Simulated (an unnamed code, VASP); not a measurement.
## One calculation of CdS, two programs

```xyz
4
Lattice="4.2046 0.0000 0.0000 -2.1023 3.6413 0.0000 0.0000 0.0000 6.8257" Properties=species:S:1:pos:R:3 pbc="T T T"
Cd    2.1023    1.2138    3.4128
Cd    0.0000    2.4275    0.0000
S     2.1023    1.2138    5.9724
S     0.0000    2.4275    2.5596
```

Alike in both runs: task single point; functional r2SCAN; k mesh 7 × 7 × 4; occupations fermi-dirac, width 0.05 eV; non-collinear spin, spin-orbit coupling.

```csv
,VASP,unnamed code
version,VASP 6.6.1,unnamed code
potentials or method,"VASP PAW PBE potentials, release 64 (Cd, S)",unnamed-code PAW
plane-wave cutoff (eV),550,500
valence electrons in the cell,36,52
```

VASP gave:

* pressure (GPa): -1.4
* traceless stress, the component that is largest in VASP (GPa): 0.32
* rms of the force components (eV/Å): 0.037

Q: Which values does the unnamed code return?

A: Pressure (GPa): -1.6; traceless stress, the component that is largest in VASP (GPa): 0.31; rms of the force components (eV/Å): 0.037.

VASP's potentials were made for PBE, not for r2SCAN. Atom by atom the forces differ by 0.000 eV/Å (rms over components). With one functional, cell and mesh, what is left measures potentials, basis and numerics. VASP's potentials hold 36 valence electrons a cell and the unnamed code's 52, so a difference there can come from the potentials and not from the codes.

Noted on the unnamed code's run: odd divisions of the mesh miss points on the zone boundary, where band edges often lie, so the gap on the mesh can be too wide.

Time and hardware:

- unnamed code: 59 s of wall time on 2 threads of an Arm Neoverse V1, started by `dft run input.yaml --threads 2 --pin off --max-ram 5120MiB --backend cpu --events-out ev --progress --plain --runs-dir out`.

Each time is that of a single run on a shared host, so it is rough. A run may also have computed things that aren't shown. The unnamed code was a development build.
